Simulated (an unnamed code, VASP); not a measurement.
# MgS in VASP and in the unnamed code

```
Mg S
1.0
     0.00000    2.56460    2.56460
     2.56460    0.00000    2.56460
     2.56460    2.56460    0.00000
Mg S
1 1
Direct
  0.00000 0.00000 0.00000
  0.50000 0.50000 0.50000
```

Alike in both runs: functional LDA; k mesh 8 × 8 × 8; no spin polarisation.

The unnamed code relaxed the structure, and its values are those at the end. VASP's run is a single point on that final structure, the one shown.

|  | VASP | unnamed code |
| --- | --- | --- |
| version | VASP 6.6.1 | unnamed code |
| potentials or method | VASP PAW LDA potentials, release 64 (Mg, S) | scalar-relativistic, plane waves, PAW |
| plane-wave cutoff (eV) | 600 | 420 |
| occupations | gaussian, width 0.01 eV | fixed |
| valence electrons in the cell | 8 | 16 |

|  | VASP | unnamed code | unnamed code less VASP |
| --- | --- | --- | --- |
| gap on the k mesh at the Fermi level (eV) | 2.65 | 2.65 | -0.001 |
| pressure (GPa) | -0.6 | 0.0 | +0.57 |

LDA's correlation is that of Perdew and Zunger in VASP and of Perdew and Wang (1992) in the unnamed code. VASP's potentials hold 8 valence electrons a cell and the unnamed code's 16, so a difference there can come from the potentials and not from the codes.

How long it took:

- unnamed code: 9 s of wall time on 1 thread of an Intel Xeon at 2.5 GHz (Skylake/Cascade Lake), started by `dft run input.yaml --threads 1 --pin off --max-ram 2560MiB --backend cpu --events-out ev --progress --plain --runs-dir out`.

Each time is that of a single run on a shared host, so it is rough. The unnamed code's time covers its whole relaxation, of 5 steps. The unnamed code was a development build.
